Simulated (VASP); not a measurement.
Here is a VASP 6.6.1 calculation.

The input INCAR:

```
SYSTEM = AlN
PREC     = Accurate       ! precision mode
ENCUT    = 520            ! plane-wave cutoff, eV
EDIFF    = 1E-6           ! SCF threshold, eV
ISMEAR   = 0              ! smearing method
SIGMA    = 0.05           ! smearing width, eV
LREAL    = .False.        ! projectors in reciprocal space
LASPH    = .True.         ! aspherical terms in the spheres
NELM     = 120            ! most SCF steps
ALGO     = Normal         ! electronic algorithm
ISIF     = 2              ! what is computed and relaxed
LWAVE    = .False.        ! write WAVECAR
LCHARG   = .False.        ! write CHGCAR
LDIPOL   = .True.       
IDIPOL   = 3            
DIPOL    = 0.5 0.5 0.372
GGA      = PE             ! functional
IVDW     = 12             ! dispersion correction
NBANDS   = 16             ! bands
GGA_COMPAT= .False.      
NELMDL   = -8
```

File KPOINTS:

```
regular mesh
0
Gamma
  9 9 1
  0 0 0
```

File POSCAR:

```
AlN
1.0
    3.1210850460      0.0000000000      0.0000000000
   -1.5605425230      2.7029389372      0.0000000000
    0.0000000000      0.0000000000     17.5000000000
Al N
2 2
Direct
    0.3333333333      0.6666666667      0.2571428571
    0.8333333333      0.6666666667      0.4868571429
    0.6666666667      0.3333333333      0.2571428571
    1.1666666667      0.3333333333      0.4868571429
```

Potentials or basis: VASP PAW PBE potentials, release 64 (Al, N).

Run with:

```console
$ cat potpaw_PBE.64/Al/POTCAR potpaw_PBE.64/N/POTCAR > POTCAR
$ mpirun -np 1 vasp_std > vasp.out
```

What does it give for the largest force?

0.131 eV/Å.

Estimate the dispersion energy per atom.

-0.123 eV.

Forces in eV/Å, atoms in the order of the input:
```
Al   0.000 -0.017  0.130
Al   0.000 -0.017 -0.130
N    0.000  0.017 -0.007
N    0.000  0.017  0.007
```

Caveat: the cell differs from its parent crystal (layers slid over each other).

Cost: the PBE+D3(BJ) single point behind this (4 atoms in its input) took 68 s of wall time on one MPI rank of Intel Xeon Platinum 8488C (Sapphire Rapids). The host was shared with other jobs.
